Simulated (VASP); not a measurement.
Wanted: the native input for a VASP 6.6.1 run.

```yaml
Task: single point
Functional: HSE06
Potentials_or_basis: VASP PAW PBE potentials, release 64 (Se, W_sv, Te)
Cutoff: 400 eV
k_mesh: 6 × 6 × 1
Occupations: gaussian, width 0.04 eV
Spin: no spin polarisation
Dipole_correction: yes
Grid_for_exact_exchange_PRECFOCK: Normal
Further_INCAR_settings: ALGO = Normal; EDIFF = 1e-06; NBANDS = 20
Share_of_exact_exchange: 0.25
Screening_parameter: 0.2079 1/Å
```

TeWSe, a slab with vacuum:

```
CELL_PARAMETERS angstrom
3.29244 0.00000 0.00000
-1.64622 2.85134 0.00000
0.00000 0.00000 25.04000
ATOMIC_POSITIONS crystal
Se 0.00000 0.00000 0.55405
W 0.33333 0.66667 0.61967
Te 0.00000 0.00000 0.69560
```

One way to write it, as run:

POSCAR

```
TeWSe
1.0
    3.2924392197      0.0000000000      0.0000000000
   -1.6462196099      2.8513360047      0.0000000000
    0.0000000000      0.0000000000     25.0400000000
Se W Te
1 1 1
Direct
    0.0000000000      0.0000000000      0.5540514256
    0.3333333333      0.6666666667      0.6196658109
    0.0000000000      0.0000000000      0.6956005891
```

INCAR.step1

```
  PREC = Accurate
  ENCUT = 400
  EDIFF = 1E-5
  ISMEAR = 0
  SIGMA = 0.04
  LREAL = False
  LASPH = True
  NELM = 120
  ALGO = Normal
  ISIF = 2
  LWAVE = True
  LCHARG = False
  LDIPOL = True
  IDIPOL = 3
  DIPOL = 0.5 0.5 0.623
  GGA = PE
  NBANDS = 20
  GGA_COMPAT = False
  NELMDL = -8
```

INCAR.step2

```
  PREC = Accurate
  ENCUT = 400
  EDIFF = 1E-6
  ISMEAR = 0
  SIGMA = 0.04
  LREAL = False
  LASPH = True
  NELM = 120
  ALGO = Normal
  ISIF = 2
  LWAVE = False
  LCHARG = False
  LDIPOL = True
  IDIPOL = 3
  DIPOL = 0.5 0.5 0.623
  GGA = PE
  LHFCALC = True
  HFSCREEN = 0.2079
  PRECFOCK = Normal
  ISTART = 1
  NBANDS = 20
  GGA_COMPAT = False
```

KPOINTS

```
Automatic mesh
0
Gamma
  6 6 1
```

Potentials or basis: VASP PAW PBE potentials, release 64 (Se, W_sv, Te).

Run with:

```sh
$ cat potpaw_PBE.64/Se/POTCAR potpaw_PBE.64/W_sv/POTCAR potpaw_PBE.64/Te/POTCAR > POTCAR
$ cp INCAR.step1 INCAR
$ mpirun -np 1 vasp_std > vasp.out
$ cp INCAR.step2 INCAR
$ mpirun -np 1 vasp_std > vasp.out
```

It gave:

* Largest force: 0.154 eV/Å
* Band gap on the k mesh: 1.92 eV (least direct gap 2.38 eV)

Caveat: the PAW data sets were made with another functional, which shifts forces and pressure a little; spin-orbit coupling is left out, which moves the levels of the heavy elements.

Run time: 20 min on 1 thread of AMD EPYC 7R13 Processor (Zen 3) (shared host), peak memory 0.41 GiB.
